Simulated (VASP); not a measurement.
# C (Fd-3m) in VASP: a series of runs

Runs on C. Level: PBE. Tasks: single point.

Everything below comes from runs of VASP 6.6.1. Logs are shortened: lines on timing, memory, paths and dates and some standing lists are left out, and cuts for length are marked.

## (1) The cell of the first run

It takes space group Fd-3m (No. 227, cubic). The conventional cell has a = 3.567 Å, b = 3.567 Å, c = 3.567 Å, α = 90.00°, β = 90.00°, γ = 90.00°. C (site symmetry -43m) has 4 C at 1.54 Å within 2.1 Å.

## (2) Single point, PBE

File INCAR:

```
SYSTEM = C
ALGO     = Normal         ! electronic algorithm
EDIFF    = 1E-6           ! SCF threshold, eV
ENCUT    = 600            ! plane-wave cutoff, eV
GGA      = PE             ! functional
GGA_COMPAT= .False.      
ISIF     = 2              ! what is computed and relaxed
ISMEAR   = -1             ! smearing method
LASPH    = .True.         ! aspherical terms in the spheres
LCHARG   = .True.         ! write CHGCAR
LELF     = .True.         ! ELF
LREAL    = .False.        ! projectors in reciprocal space
LVHAR    = .True.       
LWAVE    = .False.        ! write WAVECAR
NBANDS   = 11             ! bands
NELM     = 120            ! most SCF steps
PREC     = Accurate       ! precision mode
SIGMA    = 0.05           ! smearing width, eV
```

File KPOINTS:

```
k-points
0
Gamma
  11 11 11
  0 0 0
```

File POSCAR:

```
C
1.0
    0.0000000000      1.7833400000      1.7833400000
    1.7833400000      0.0000000000      1.7833400000
    1.7833400000      1.7833400000      0.0000000000
C
2
Direct
    0.5000000000      0.5000000000      0.5000000000
    0.7500000000      0.7500000000      0.7500000000
```

Potentials or basis: VASP PAW PBE potentials, release 64 (C).

Started as:

```
$ cat potpaw_PBE.64/C/POTCAR > POTCAR
$ mpirun -np 1 vasp_std > vasp.out
```

OUTCAR:

```text
SYSTEM = C
   EDIFF = 1E-6
   ENCUT = 600
   GGA = PE
   ISIF = 2
   ISMEAR = -1
   LASPH = .True.
   LREAL = .False.
   NELM = 120
   PREC = Accurate

 ion  position               nearest neighbor table
   1  0.500  0.500  0.500-   2 1.54   2 1.54   2 1.54   2 1.54
   2  0.750  0.750  0.750-   1 1.54   1 1.54   1 1.54   1 1.54

  LATTYP: Found a face centered cubic cell.
 ALAT       =     3.5666800000

  Lattice vectors:

 A1 = (   0.0000000000,   1.7833400000,   1.7833400000)
 A2 = (   1.7833400000,   0.0000000000,   1.7833400000)
 A3 = (   1.7833400000,   1.7833400000,   0.0000000000)

Analysis of symmetry for initial positions (statically):
=====================================================================
 Subroutine PRICEL returns:
 Original cell was already a primitive cell.

 Routine SETGRP: Setting up the symmetry group for a
 face centered cubic supercell.

 Subroutine GETGRP returns: Found 48 space group operations
 (whereof 24 operations were pure point group operations)
 out of a pool of 48 trial point group operations.

The static configuration has the point symmetry T_d .
 The point group associated with its full space group is O_h .

Analysis of symmetry for dynamics (positions and initial velocities):
=====================================================================
 Subroutine PRICEL returns:
 Original cell was already a primitive cell.

 Routine SETGRP: Setting up the symmetry group for a
 face centered cubic supercell.

 Subroutine GETGRP returns: Found 48 space group operations
 (whereof 24 operations were pure point group operations)
 out of a pool of 48 trial point group operations.

The dynamic configuration has the point symmetry T_d .
 The point group associated with its full space group is O_h .

 Subroutine INISYM returns: Found 48 space group operations
 (whereof 24 operations are pure point group operations),
 and found     1 'primitive' translations

----------------------------------------------------------------------------------------

                                     Primitive cell

  volume of cell :      11.3431

  direct lattice vectors                    reciprocal lattice vectors
     0.000000000  1.783340000  1.783340000    -0.280372784  0.280372784  0.280372784
     1.783340000  0.000000000  1.783340000     0.280372784 -0.280372784  0.280372784
     1.783340000  1.783340000  0.000000000     0.280372784  0.280372784 -0.280372784

  length of vectors
     2.522023614  2.522023614  2.522023614     0.485619906  0.485619906  0.485619906

  position of ions in fractional coordinates (direct lattice)
     0.500000000  0.500000000  0.500000000
     0.750000000  0.750000000  0.750000000

  ion indices of the primitive-cell ions
   primitive index   ion index
                 1           1
                 2           2

----------------------------------------------------------------------------------------

 KPOINTS: k-points

Automatic generation of k-mesh.
 Grid dimensions read from file:
 generate k-points for:   11   11   11

 Generating k-lattice:

  Cartesian coordinates                     Fractional coordinates (reciprocal lattice)
    -0.025488435  0.025488435  0.025488435     0.090909091  0.000000000  0.000000000
     0.025488435 -0.025488435  0.025488435     0.000000000  0.090909091  0.000000000
     0.025488435  0.025488435 -0.025488435     0.000000000  0.000000000  0.090909091

  Length of vectors
     0.044147264  0.044147264  0.044147264

  Shift w.r.t. Gamma in fractional coordinates (k-lattice)
     0.000000000  0.000000000  0.000000000

 Subroutine IBZKPT returns following result:
 ===========================================

 Found     56 irreducible k-points:

 Following reciprocal coordinates:
            Coordinates               Weight
  0.000000  0.000000  0.000000      1.000000
  0.090909  0.000000  0.000000      8.000000
  0.181818  0.000000  0.000000      8.000000
  0.272727  0.000000  0.000000      8.000000
  0.363636  0.000000  0.000000      8.000000
  0.454545  0.000000  0.000000      8.000000
[... 16 lines left out ...]
 -0.272727  0.181818  0.000000     24.000000
 -0.181818  0.181818  0.000000     12.000000
 [... further k-points ...]
   k-points           NKPTS =     56   k-points in BZ     NKDIM =     56   number of bands    NBANDS=     11
   number of dos      NEDOS =    301   number of ions     NIONS =      2
   total plane-waves  NPLWV =   8000
   dimension x,y,z NGX =    20 NGY =   20 NGZ =   20
   dimension x,y,z NGXF=    40 NGYF=   40 NGZF=   40
   ions per type =               2
   NGX,Y,Z   is equivalent  to a cutoff of  13.18, 13.18, 13.18 a.u.
   NGXF,Y,Z  is equivalent  to a cutoff of  26.37, 26.37, 26.37 a.u.
 SYSTEM =  C
   PREC   = accura    normal or accurate (medium, high low for compatibility)
   ISTART =      0    job   : 0-new  1-cont  2-samecut
   ICHARG =      2    charge: 1-file 2-atom 10-const
   ISPIN  =      1    spin polarized calculation?
   LNONCOLLINEAR =      F non collinear calculations
   LSORBIT =      F    spin-orbit coupling
   LASPH  =      T    aspherical Exc in radial PAW
   ENCUT  =  600.0 eV  44.10 Ry    6.64 a.u.   5.04  5.04  5.04*2*pi/ulx,y,z
   NELM   =    120;   NELMIN=  2; NELMDL= -5     # of ELM steps
   EDIFF  = 0.1E-05   stopping-criterion for ELM
   LREAL  =      F    real-space projection
   EDIFFG = 0.1E-04   stopping-criterion for IOM
   NSW    =      0    number of steps for IOM
   IBRION =     -1    ionic relax: 0-MD 1-quasi-New 2-CG
   NFREE  =      0    steps in history (QN), initial steepest desc. (CG)
   ISIF   =      2    stress and relaxation
   ISYM   =      2    0-nonsym 1-usesym 2-fastsym
   POTIM  = 0.5000    time-step for ionic-motion
   TEBEG  =    0.0;   TEEND  =   0.0 temperature during run
   PSTRESS=    0.0 pullay stress
   NELECT =       8.0000    total number of electrons
   NUPDOWN=      -1.0000    fix difference up-down
   EMIN   =  10.00;   EMAX   =-10.00  energy-range for DOS
   EFERMI =   0.00;   METHOD = LEGACY
   ISMEAR =    -1;   SIGMA  =   0.05  broadening in eV -4-tet -1-fermi 0-gaus
   EFERMI_NEDOS =   21; number of points for ismear=-14 and -15
   IALGO  =     38    algorithm
   IMIX   =      4    mixing-type and parameters
     AMIX     =   0.40;   BMIX     =  1.00
     AMIX_MAG =   1.60;   BMIX_MAG =  1.00
  volume/ion in A,a.u.               =       5.67        38.27
  Fermi-wavevector in a.u.,A,eV,Ry     =   1.457227  2.753761 28.892133  2.123512
  Thomas-Fermi vector in A             =   2.574053
   LORBIT       =      0    0 simple, 1 ext, 2 COOP (PROOUT), +10 PAW based schemes
   GGA     = PE    functional components
   LHFCALC =     F    Hartree Fock is set to
   AEXX    =    0.0000 exact exchange contribution
   IVDW    =     0    specifies the selected vdW correction
   LEPSILON=     F    determine dielectric tensor
   LRPA    =     F    only Hartree local field effects (RPA)
 non-spin polarized calculation
  energy-cutoff  :      600.00
  volume of cell :       11.34
 maximum number of plane-waves:       388
   NGX =  9   NGY =  9   NGZ =  9

 number of electron       7.9999999 magnetization

 Free energy of the ion-electron system (eV)
  ---------------------------------------------------
  ext. energy  EPLUGINS =         0.00000000
  ---------------------------------------------------
  free energy    TOTEN  =       -18.19006972 eV

  energy without entropy =      -18.19006972  energy(sigma->0) =      -18.19006972

 E-fermi :  10.7815     XC(G=0): -13.2510

 val. band max:        9.7292451048   @ k =   0.0000   0.0000   0.0000
 cond. band min:      13.8581394669   @ k =   0.3636   0.3636   0.0000
 fundamental gap:      4.1288943621
 Fermi energy:        10.7815048628

 k-point     1 :       0.0000    0.0000    0.0000
  band No.  band energies     occupation
      1     -11.7479      2.00000
      2       9.7292      2.00000
      3       9.7292      2.00000
      4       9.7292      2.00000
      5      15.3196      0.00000
      6      15.3196      0.00000
      7      15.3196      0.00000
      8      23.0617      0.00000
      9      29.0249      0.00000
     10      36.2660      0.00000
     11      36.2660      0.00000

 k-point     2 :       0.0909    0.0000    0.0000
  band No.  band energies     occupation
      1     -11.5192      2.00000
      2       8.3039      2.00000
      3       9.3519      2.00000
      4       9.3519      2.00000
      5      15.8145      0.00000
      6      15.8145      0.00000
      7      16.1378      0.00000
      8      23.2574      0.00000
      9      29.4000      0.00000
     10      33.9536      0.00000
     11      33.9536      0.00000

 k-point     3 :       0.1818    0.0000    0.0000
  band No.  band energies     occupation
      1     -10.8361      2.00000
      2       5.4653      2.00000
      3       8.5691      2.00000
      4       8.5691      2.00000
      5      16.8353      0.00000
      6      16.8353      0.00000
      7      17.2892      0.00000
      8      23.8127      0.00000
      9      30.1222      0.00000
     10      32.3746      0.00000
     11      32.3746      0.00000

 k-point     4 :       0.2727    0.0000    0.0000
  band No.  band energies     occupation
      1      -9.7117      2.00000
      2       2.3648      2.00000
      3       7.8083      2.00000
      4       7.8083      2.00000
      5      17.6920      0.00000
      6      17.6920      0.00000
      7      18.0176      0.00000
      8      24.5493      0.00000
      9      30.5008      0.00000
     10      32.2368      0.00000
     11      32.2368      0.00000

 k-point     5 :       0.3636    0.0000    0.0000
  band No.  band energies     occupation
      1      -8.1824      2.00000
      2      -0.5967      2.00000
      3       7.2526      2.00000
      4       7.2526      2.00000
      5      18.0917      0.00000
      6      18.0917      0.00000
      7      18.3967      0.00000
      8      25.1423      0.00000
      9      30.8233      0.00000
     10      33.5072      0.00000
     11      33.5072      0.00000
[... 211 lines left out ...]
 k-point    21 :      -0.4545    0.1818    0.0000
  band No.  band energies     occupation
      1      -5.3146      2.00000
      2      -2.8551      2.00000
      3       4.0956      2.00000
      4       5.7697      2.00000
      5      16.8684      0.00000
      6      20.5530      0.00000
      7      21.3318      0.00000
      8      24.5076      0.00000
      9      29.1874      0.00000
     10      34.0259      0.00000
     11      35.1681      0.00000

 k-point    22 :      -0.3636    0.1818    0.0000
  band No.  band energies     occupation
      1      -6.2636      2.00000
      2      -1.6610      2.00000
      3       3.6976      2.00000
      4       6.3587      2.00000
      5      17.4330      0.00000
      6      19.8658      0.00000
      7      21.2263      0.00000
      8      24.9952      0.00000
      9      29.0417      0.00000
     10      32.3636      0.00000
     11      34.4782      0.00000

 k-point    23 :      -0.2727    0.1818    0.0000
  band No.  band energies     occupation
      1      -7.9562      2.00000
      2       0.9222      2.00000
      3       3.6863      2.00000
      4       7.1908      2.00000
      5      18.0496      0.00000
      6      18.9092      0.00000
      7      20.7949      0.00000
      8      23.8576      0.00000
      9      30.2179      0.00000
     10      30.3711      0.00000
     11      34.1703      0.00000

 k-point    24 :      -0.1818    0.1818    0.0000
  band No.  band energies     occupation
      1      -9.3393      2.00000
      2       3.4387      2.00000
      3       4.3683      2.00000
      4       8.0870      2.00000
      5      17.7307      0.00000
      6      18.3815      0.00000
      7      19.5887      0.00000
      8      23.4000      0.00000
      9      29.7486      0.00000
     10      30.8364      0.00000
     11      33.3583      0.00000

 [... further k-points ...]

------------------------ aborting loop because EDIFF is reached ----------------------------------------

  FORCE on cell =-STRESS in cart. coord.  units (eV):
  Direction    XX          YY          ZZ          XY          YZ          ZX
  --------------------------------------------------------------------------------------
  -------------------------------------------------------------------------------------
  Total        0.1273201      0.1273201      0.1273201     -0.0000000     -0.0000000     -0.0000000
  in kB       17.9835356     17.9835356     17.9835356     -0.0000000     -0.0000000     -0.0000000
  external PRESSURE =      17.9835356 kB  Pullay stress =       0.0000000 kB

 VOLUME and BASIS-vectors are now :
 -----------------------------------------------------------------------------
  energy-cutoff  :      600.00
  volume of cell :       11.34
      direct lattice vectors                 reciprocal lattice vectors
     0.000000000  1.783340000  1.783340000    -0.280372784  0.280372784  0.280372784
     1.783340000  0.000000000  1.783340000     0.280372784 -0.280372784  0.280372784
     1.783340000  1.783340000  0.000000000     0.280372784  0.280372784 -0.280372784

 POSITION                                       TOTAL-FORCE (eV/Angst)
 -----------------------------------------------------------------------------------
      1.78334      1.78334      1.78334        -0.000000     -0.000000     -0.000000
      2.67501      2.67501      2.67501         0.000000      0.000000      0.000000
 -----------------------------------------------------------------------------------
    total drift:                                0.000000     -0.000000      0.000000

  FREE ENERGIE OF THE ION-ELECTRON SYSTEM (eV)
  ---------------------------------------------------
  free  energy   TOTEN  =       -18.1900697170 eV

  energy  without entropy=      -18.1900697170  energy(sigma->0) =      -18.19006972
```

It took 4.7 s on 1 thread of Intel Xeon 8481C, shared host; peak memory 0.12 GiB.

Results:

| Property | Result |
| --- | --- |
| Free energy | -18.1901 eV |
| Pressure | 1.8 GPa |
| Band gap on the k mesh | 4.13 eV (least direct gap 5.59 eV) |

Caveat: an odd mesh through Γ misses points on the zone boundary, where band edges can lie.

## (3) Single point, PBE

File INCAR:

```
PREC = Accurate ; ENCUT = 600
EDIFF = 1E-6 ; ISMEAR = 1
SIGMA = 0.05 ; LREAL = False
LASPH = True ; NELM = 120
ALGO = Normal ; ISIF = 2
LWAVE = False ; LCHARG = False
GGA = PE ; NBANDS = 11
GGA_COMPAT = False
```

File KPOINTS:

```
regular mesh
0
Gamma
  11 11 11
```

POSCAR is that of step 2.

Potentials or basis: VASP PAW PBE potentials, release 64 (C).

Started as:

```
$ cat potpaw_PBE.64/C/POTCAR > POTCAR
$ mpirun -np 1 vasp_std > vasp.out
```

Wall time 4.1 s (1 thread of Intel Xeon 8481C, shared host); peak memory 0.12 GiB.

It converged, with:

```
Free energy            : -18.1901 eV
Pressure               : 1.8 GPa
Band gap on the k mesh : 4.13 eV (least direct gap 5.59 eV)
```

Levels at points of the mesh, in eV from the valence-band top:
| k point | band 1 | band 2 | band 3 | band 4 | band 5 | band 6 | band 7 | band 8 |
| --- | --- | --- | --- | --- | --- | --- | --- | --- |
| (0.00, 0.00, 0.00) | -21.48 | 0.00 | 0.00 | 0.00 | 5.59 | 5.59 | 5.59 | 13.33 |

Caveat: an odd mesh through Γ misses points on the zone boundary, where band edges can lie.

(Continued in part 2 of 2.)
